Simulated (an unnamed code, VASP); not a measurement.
## NaIr2: VASP beside the unnamed code

```
Na Ir
1.0
     3.53167    0.00000    0.00000
     0.00000    3.53167    0.00000
     0.00000    0.00000   10.45548
Na Ir
2 4
Direct
  0.00000 0.00000 0.00000
  0.50000 0.50000 0.50000
  0.00000 0.50000 0.24999
  0.00000 0.50000 0.74999
  0.50000 0.00000 0.25001
  0.50000 0.00000 0.75001
```

Alike in both runs: functional PBE; k mesh 6 × 6 × 2; occupations gaussian, width 0.1 eV; no spin polarisation.

The unnamed code relaxed the structure, and its values are those at the end. VASP's run is a single point on that final structure, the one shown.

|  | VASP | unnamed code |
| --- | --- | --- |
| version | VASP 6.6.1 | unnamed code |
| potentials or method | VASP PAW PBE potentials, release 64 (Na_pv, Ir) | scalar-relativistic, plane waves, PAW |
| plane-wave cutoff (eV) | 520 | 420 |
| valence electrons in the cell | 50 | 86 |

```tsv
	VASP	unnamed code	unnamed code less VASP
gap on the k mesh at the Fermi level (eV)	none	none	-
pressure (GPa)	0.0	0.0	-0.01
```

A gap of «none» marks a metal or a gap that the smearing closes. VASP's potentials hold 50 valence electrons a cell and the unnamed code's 86, so a difference there can come from the potentials and not from the codes.

Spin-orbit coupling is off throughout.

How long it took:

- unnamed code: 33 s of wall time on 1 thread of an Intel Xeon 6975P-C (Granite Rapids), started by `dft run input.yaml --threads 1 --pin off --max-ram 2560MiB --backend cpu --events-out ev --progress --plain --runs-dir out`.

Each run was timed once on a host shared with other jobs, which can slow it. The unnamed code's time covers its whole relaxation, of 8 steps. The unnamed code was a development build.
